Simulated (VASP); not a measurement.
# CdO5 (P4/mmm) in VASP: a series of runs, part 2 of 2

VASP 6.6.1. Earlier steps stand in the parts before.

## Step 3: Single point, PBE

Input file INCAR:

```
SYSTEM = CdO5
PREC = Accurate
ENCUT = 600
EDIFF = 1E-6
ISMEAR = 0
SIGMA = 0.2
LREAL = .False.
LASPH = .True.
NELM = 120
ALGO = Normal
ISIF = 2
LWAVE = .False.
LCHARG = .False.
GGA = PE
NBANDS = 30
GGA_COMPAT = .False.
```

Input file KPOINTS:

```
Automatic mesh
0
Gamma
  5 5 3
  0 0 0
```

Input file POSCAR:

```
CdO5
1.0
    3.2453575019      0.0000000000      0.0000000000
    0.0000000000      3.2453575019      0.0000000000
    0.0000000000      0.0000000000      7.9500957392
Cd O
1 5
Direct
    0.0000000000      0.0000000000      0.0000000000
    0.0000000000      0.0000000000      0.5765373818
    0.0000000000      0.0000000000      0.4234626182
    0.5000000000      0.5000000000      0.5763596751
    0.5000000000      0.5000000000      0.4236403249
    0.5000000000      0.5000000000      0.0000000000
```

Potentials or basis: VASP PAW PBE potentials, release 64 (Cd, O).

Run with:

```bash
$ cat potpaw_PBE.64/Cd/POTCAR potpaw_PBE.64/O/POTCAR > POTCAR
$ mpirun -np 1 vasp_std > vasp.out
```

OUTCAR:

```text
SYSTEM = CdO5
   PREC = Accurate
   ENCUT = 600
   EDIFF = 1E-6
   ISMEAR = 0
   LREAL = .False.
   LASPH = .True.
   NELM = 120
   ISIF = 2
   GGA = PE

 ion  position               nearest neighbor table
   1  0.000  0.000  0.000-   6 2.29   6 2.29   6 2.29   6 2.29
   2  0.000  0.000  0.577-   3 1.22
   3  0.000  0.000  0.423-   2 1.22
   4  0.500  0.500  0.576-   5 1.21
   5  0.500  0.500  0.424-   4 1.21
   6  0.500  0.500  0.000-   1 2.29   1 2.29   1 2.29   1 2.29

  LATTYP: Found a simple tetragonal cell.
 ALAT       =     3.2453575019
 C/A-ratio  =     2.4496825803

  Lattice vectors:

 A1 = (   3.2453575019,   0.0000000000,   0.0000000000)
 A2 = (   0.0000000000,   3.2453575019,   0.0000000000)
 A3 = (   0.0000000000,   0.0000000000,   7.9500957392)

Analysis of symmetry for initial positions (statically):
=====================================================================
 Subroutine PRICEL returns:
 Original cell was already a primitive cell.

 Routine SETGRP: Setting up the symmetry group for a
 simple tetragonal supercell.

 Subroutine GETGRP returns: Found 16 space group operations
 (whereof 16 operations were pure point group operations)
 out of a pool of 16 trial point group operations.

The static configuration has the point symmetry D_4h.

Analysis of symmetry for dynamics (positions and initial velocities):
=====================================================================
 Subroutine PRICEL returns:
 Original cell was already a primitive cell.

 Routine SETGRP: Setting up the symmetry group for a
 simple tetragonal supercell.

 Subroutine GETGRP returns: Found 16 space group operations
 (whereof 16 operations were pure point group operations)
 out of a pool of 16 trial point group operations.
[... 113 lines left out ...]
   IALGO  =     38    algorithm
   IMIX   =      4    mixing-type and parameters
     AMIX     =   0.40;   BMIX     =  1.00
     AMIX_MAG =   1.60;   BMIX_MAG =  1.00
  volume/ion in A,a.u.               =      13.96        94.18
  Fermi-wavevector in a.u.,A,eV,Ry     =   1.300745  2.458051 23.020202  1.691937
  Thomas-Fermi vector in A             =   2.431924
   LORBIT       =      0    0 simple, 1 ext, 2 COOP (PROOUT), +10 PAW based schemes
   GGA     = PE    functional components
   LHFCALC =     F    Hartree Fock is set to
   AEXX    =    0.0000 exact exchange contribution
   IVDW    =     0    specifies the selected vdW correction
   LEPSILON=     F    determine dielectric tensor
   LRPA    =     F    only Hartree local field effects (RPA)
 non-spin polarized calculation
 Gauss-broadening in eV      SIGMA  =   0.20
  energy-cutoff  :      600.00
  volume of cell :       83.73
 maximum number of plane-waves:      2824
 NGX is ok and might be reduce to    28

 number of electron      42.0000008 magnetization

 Free energy of the ion-electron system (eV)
  ---------------------------------------------------
  ext. energy  EPLUGINS =         0.00000000
  ---------------------------------------------------
  free energy    TOTEN  =       -26.45983509 eV

  energy without entropy =      -26.41948345  energy(sigma->0) =      -26.43965927

 E-fermi :   0.3367     XC(G=0):  -9.2153

 val. band max:        0.2690266868   @ k =   0.4000   0.0000   0.3333
 cond. band min:       0.4268558023   @ k =   0.2000   0.2000   0.3333
 fundamental gap:      0.1578291156
 Fermi energy:         0.3367167739

 k-point     1 :       0.0000    0.0000    0.0000
  band No.  band energies     occupation
      1     -27.5285      2.00000
      2     -25.6591      2.00000
      3     -16.4438      2.00000
      4     -15.1969      2.00000
      5     -12.5406      2.00000
      6      -8.2613      2.00000
[... 385 lines left out ...]
     29      10.2193      0.00000
     30      11.1085      0.00000

------------------------ aborting loop because EDIFF is reached ----------------------------------------

  FORCE on cell =-STRESS in cart. coord.  units (eV):
  Direction    XX          YY          ZZ          XY          YZ          ZX
  --------------------------------------------------------------------------------------
  -------------------------------------------------------------------------------------
  Total        0.0955948      0.0955948      2.9724773      0.0000000      0.0000000     -0.0000000
  in kB        1.8291424      1.8291424     56.8763459      0.0000000      0.0000000     -0.0000000
  external PRESSURE =      20.1782102 kB  Pullay stress =       0.0000000 kB

 VOLUME and BASIS-vectors are now :
 -----------------------------------------------------------------------------
  energy-cutoff  :      600.00
  volume of cell :       83.73
      direct lattice vectors                 reciprocal lattice vectors
     3.245357502  0.000000000  0.000000000     0.308132463  0.000000000  0.000000000
     0.000000000  3.245357502  0.000000000     0.000000000  0.308132463  0.000000000
     0.000000000  0.000000000  7.950095739     0.000000000  0.000000000  0.125784649

 POSITION                                       TOTAL-FORCE (eV/Angst)
 -----------------------------------------------------------------------------------
      0.00000      0.00000      0.00000         0.000000      0.000000     -0.000000
      0.00000      0.00000      4.58353        -0.000000      0.000000      1.202237
      0.00000      0.00000      3.36657         0.000000      0.000000     -1.202237
      1.62268      1.62268      4.58211         0.000000     -0.000000      1.213197
      1.62268      1.62268      3.36798        -0.000000     -0.000000     -1.213197
      1.62268      1.62268      0.00000         0.000000      0.000000     -0.000000
 -----------------------------------------------------------------------------------
    total drift:                                0.000000      0.000000      0.000000

  FREE ENERGIE OF THE ION-ELECTRON SYSTEM (eV)
  ---------------------------------------------------
  free  energy   TOTEN  =       -26.4598350915 eV

  energy  without entropy=      -26.4194834533  energy(sigma->0) =      -26.43965927
```

OSZICAR:

```text
N       E                     dE             d eps       ncg     rms          rms(c)
DAV:   1     0.338346768366E+03    0.33835E+03   -0.25341E+04   728   0.151E+03
DAV:   2    -0.723765508365E+01   -0.34558E+03   -0.33031E+03   900   0.359E+02
DAV:   3    -0.293056097432E+02   -0.22068E+02   -0.21870E+02   864   0.966E+01
DAV:   4    -0.295096056782E+02   -0.20400E+00   -0.20372E+00   828   0.968E+00
DAV:   5    -0.295112910958E+02   -0.16854E-02   -0.16852E-02   798   0.820E-01    0.125E+01
DAV:   6    -0.271899768258E+02    0.23213E+01   -0.12886E+01   964   0.250E+01    0.106E+01
DAV:   7    -0.268241949017E+02    0.36578E+00   -0.13721E+01   864   0.978E+00    0.612E+00
DAV:   8    -0.265715089182E+02    0.25269E+00   -0.81706E-01   818   0.452E+00    0.406E+00
DAV:   9    -0.267754584592E+02   -0.20395E+00   -0.49931E+00   894   0.569E+00    0.643E+00
DAV:  10    -0.265118445003E+02    0.26361E+00   -0.22895E+00   858   0.408E+00    0.266E+00
DAV:  11    -0.264675497905E+02    0.44295E-01   -0.14164E-01   818   0.147E+00    0.114E+00
DAV:  12    -0.264630900074E+02    0.44598E-02   -0.61208E-02   830   0.121E+00    0.647E-01
DAV:  13    -0.264598441201E+02    0.32459E-02   -0.79698E-03   822   0.454E-01    0.137E-01
DAV:  14    -0.264598119593E+02    0.32161E-04   -0.59692E-04   862   0.146E-01    0.631E-02
DAV:  15    -0.264598404365E+02   -0.28477E-04   -0.59621E-05   720   0.455E-02    0.344E-02
DAV:  16    -0.264598360588E+02    0.43777E-05   -0.12439E-05   818   0.198E-02    0.125E-02
DAV:  17    -0.264598350915E+02    0.96733E-06   -0.27308E-06   640   0.103E-02
   1 F= -.26459835E+02 E0= -.26439659E+02  d E =-.403516E-01
```

It took 62 s on 1 thread of Intel Xeon 8481C, shared host; peak memory 0.22 GiB.

What came out:

- Free energy: -26.4598 eV
- Pressure: 2.0 GPa
- Largest force: 1.213 eV/Å
- Band gap on the k mesh: 0.16 eV (least direct gap 0.27 eV)

Forces in eV/Å, atoms in the order of the input:
```
Cd   0.000  0.000  0.000
O    0.000  0.000  1.202
O    0.000  0.000 -1.202
O    0.000  0.000  1.213
O    0.000  0.000 -1.213
O    0.000  0.000  0.000
```

Caveat: the standard files for N, O and F lose accuracy on very short bonds; the stress differs along the axes, from 0 to 6 GPa; forces of over 1 eV/Å act on the atoms, so gaps and moduli don't describe the material at rest.
